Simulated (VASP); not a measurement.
A run of VASP 6.6.1 is set up as follows.

Contents of POSCAR:

```
Ru
1.0
    0.0000000000      2.7087264672      2.7087264672
    2.7087264672      0.0000000000      2.7087264672
    2.7087264672      2.7087264672      0.0000000000
Ru
2
Direct
    0.0000000000      0.0000000000      0.0000000000
    0.2500000000      0.2500000000      0.2500000000
```

Contents of INCAR.step1:

```
SYSTEM = Ru
ALGO = Normal
EDIFF = 1E-5
EDIFFG = -0.005
ENCUT = 550
GGA = PE
GGA_COMPAT = .False.
IBRION = 2
ISIF = 3
ISMEAR = 0
LASPH = .True.
LCHARG = .False.
LREAL = .False.
LWAVE = .True.
NELM = 120
NELMIN = 4
NSW = 100
PREC = Accurate
SIGMA = 0.1
```

The input INCAR.step2:

```
SYSTEM = Ru
ALGO = Normal
EDIFF = 1E-7
EDIFFG = -0.01
ENCUT = 550
GGA_COMPAT = .False.
IBRION = 2
ISIF = 3
ISMEAR = 0
ISTART = 1
LASPH = .True.
LCHARG = .False.
LMIXTAU = .True.
LREAL = .False.
LWAVE = .False.
METAGGA = R2SCAN
NELM = 120
NELMIN = 4
NSW = 100
PREC = Accurate
SIGMA = 0.1
```

KPOINTS

```
k-points
0
Gamma
  18 18 18
  0 0 0
```

Potentials or basis: VASP PAW PBE potentials, release 64 (Ru_pv).

Run with:

```bash
$ cat potpaw_PBE.64/Ru_pv/POTCAR > POTCAR
$ cp INCAR.step1 INCAR
$ mpirun -np 1 vasp_std > vasp.out
$ cp INCAR.step2 INCAR
$ mpirun -np 1 vasp_std > vasp.out
```

**Question.** Predict the relaxed volume.

**Answer.** 19.92 Å³/atom.

**Question.** What does it give for the relaxed cell?

**Answer.** a = 3.833 Å, b = 3.833 Å, c = 3.833 Å, α = 60.00°, β = 60.00°, γ = 60.00°.

**Question.** Estimate the band gap on the k mesh.

**Answer.** Zero (bands 14 and 15 overlap by 0.93 eV).

**Question.** Predict the space group after relaxing (to 0.1 Å).

**Answer.** Fd-3m (No. 227).

Final structure:
```
CELL_PARAMETERS angstrom
0.00000 2.71062 2.71062
2.71062 0.00000 2.71062
2.71062 2.71062 0.00000
ATOMIC_POSITIONS crystal
Ru 0.00000 0.00000 0.00000
Ru 0.25000 0.25000 0.25000
```

Caveat: the PAW data sets were made with another functional, which shifts forces and pressure a little.

Timing: the r2SCAN cell relaxation behind this (2 atoms in its input) took 22 min of wall time on one MPI rank of virtual AMD Turin. The host was shared, so the time is rough.
